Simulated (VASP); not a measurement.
A run of VASP 6.6.1 is set up as follows.

The input INCAR:

```
  PREC = Accurate
  ENCUT = 500
  EDIFF = 1E-7
  ISMEAR = 1
  SIGMA = 0.1
  LREAL = F
  LASPH = T
  NELM = 120
  ALGO = Normal
  ISIF = 3
  LWAVE = F
  LCHARG = F
  GGA = PS
  IBRION = 2
  NSW = 80
  EDIFFG = -0.01
  PSTRESS = 100.0
  GGA_COMPAT = F
  NELMIN = 4
```

Contents of KPOINTS:

```
Automatic mesh
0
Gamma
  5 5 5
```

Contents of POSCAR:

```
Ti
1.0
    0.0000000000      2.8400000000      2.8400000000
    2.8400000000      0.0000000000      2.8400000000
    2.8400000000      2.8400000000      0.0000000000
Ti
2
Direct
    0.0000000000      0.0000000000      0.0000000000
    0.2500000000      0.2500000000      0.2500000000
```

Potentials or basis: VASP PAW PBE potentials, release 64 (Ti_sv).

Launch:

```bash
$ cat potpaw_PBE.64/Ti_sv/POTCAR > POTCAR
$ mpirun -np 1 vasp_std > vasp.out
```

(1) What does it give for the relaxed cell?

(2) What does it give for the band gap on the k mesh?

Answers

(1) a = 3.618 Å, b = 3.618 Å, c = 3.618 Å, α = 60.00°, β = 60.00°, γ = 60.00°.

(2) zero (bands 12 and 13 overlap by 0.58 eV).

Caveat: the k points lie up to 0.43 Å⁻¹ apart in the final cell, too coarse for converged energies and pressures of a metal; the cell is relaxed towards a set pressure, so the run minimises the enthalpy, not the energy.

Time and hardware: the PBEsol cell relaxation behind this (2 atoms in its input) took 64 s of wall time on one MPI rank of Intel Xeon 8481C. The host was shared with other jobs, which can slow a run.
